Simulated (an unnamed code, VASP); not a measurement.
Si2W in VASP and in the unnamed code

```
Si W
1.0
     4.51177    0.00000    0.00000
    -2.25588    3.90731    0.00000
     0.00000    0.00000    6.68328
Si W
6 3
Direct
  0.86783 0.73567 0.50000
  0.13217 0.86783 0.83333
  0.73567 0.86783 0.16667
  0.13217 0.26433 0.50000
  0.86783 0.13217 0.83333
  0.26433 0.13217 0.16667
  0.00000 0.50000 0.16667
  0.50000 0.50000 0.83333
  0.50000 0.00000 0.50000
```

Alike in both runs: task single point; functional LDA; k mesh 9 × 9 × 6; occupations gaussian, width 0.03 eV; no spin polarisation.

```csv
,VASP,unnamed code
version,VASP 6.6.1,unnamed code
potentials or method,"VASP PAW LDA potentials, release 64 (Si, W_sv), cutoff 520 eV","scalar-relativistic, plane waves, PAW"
valence electrons in the cell,66,66
```

```csv
,VASP,unnamed code,unnamed code less VASP
gap on the k mesh at the Fermi level (eV),none,none,-
pressure (GPa),13.9,13.2,-0.62
"traceless stress, the component that is largest in VASP (GPa)",-17.50,-17.40,+0.100
rms of the force components (eV/Å),3.443,3.450,+0.0070
```

LDA's correlation is that of Perdew and Zunger in VASP and of Perdew and Wang (1992) in the unnamed code. Atom by atom the forces differ by 0.007 eV/Å (rms over components). A gap of «none» marks a metal or a gap that the smearing closes.

Spin-orbit coupling is off throughout.

How long it took:

|  | VASP | unnamed code |
| --- | --- | --- |
| wall time | not given | 11 s |
| run on | 1 core | 4 threads |
| processor | Intel Xeon 6975P-C | Arm Neoverse N1 |
| launch command | `mpirun -np 1 vasp_std > vasp.out` | `dft run input.yaml --threads 4 --pin off --max-ram 8192MiB --backend cpu --events-out ev --progress --plain --runs-dir out` |

Each run was timed once on a host shared with other jobs, which can slow it. A run may also have computed things that aren't shown. The unnamed code was a development build. These times show the scale of the cost.
